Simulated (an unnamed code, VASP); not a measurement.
## Two plane-wave programs on P

```xyz
1
Lattice="4.4011 0.0000 0.0000 0.0000 4.4011 0.0000 0.0000 0.0000 4.2467" Properties=species:S:1:pos:R:3 pbc="T T T"
P     0.0000    0.0000    0.0000
```

Change from the starting cell: strain +0.030 along x and y, -0.030 along z, atoms carried along.

Alike in both runs: task single point; functional r2SCAN; k mesh 12 × 12 × 12; occupations gaussian, width 0.15 eV; no spin polarisation.

|  | VASP | unnamed code |
| --- | --- | --- |
| version | VASP 6.6.1 | unnamed code |
| potentials or method | VASP PAW PBE potentials, release 64 (P) | scalar-relativistic, plane waves, PAW |
| plane-wave cutoff (eV) | 520 | 500 |
| valence electrons in the cell | 5 | 5 |

```tsv
	VASP	unnamed code	unnamed code less VASP
gap on the k mesh at the Fermi level (eV)	none	none	-
pressure (GPa)	-3.7	-3.7	0.00
traceless stress, the component that is largest in VASP (GPa)	-0.38	-0.38	0.000
```

VASP's potentials were made for PBE, not for r2SCAN. A gap of «none» marks a metal or a gap that the smearing closes.

How long it took:

- unnamed code: 14 s of wall time on 1 thread of an Intel Xeon Platinum 8259CL (Skylake/Cascade Lake), started by `dft run input.yaml --threads 1 --pin off --max-ram 2560MiB --backend cpu --events-out ev --progress --plain --runs-dir out`.

Each time is that of a single run on a host shared with other jobs, which can slow it. A run may also have computed things that aren't shown. The unnamed code was a development build.
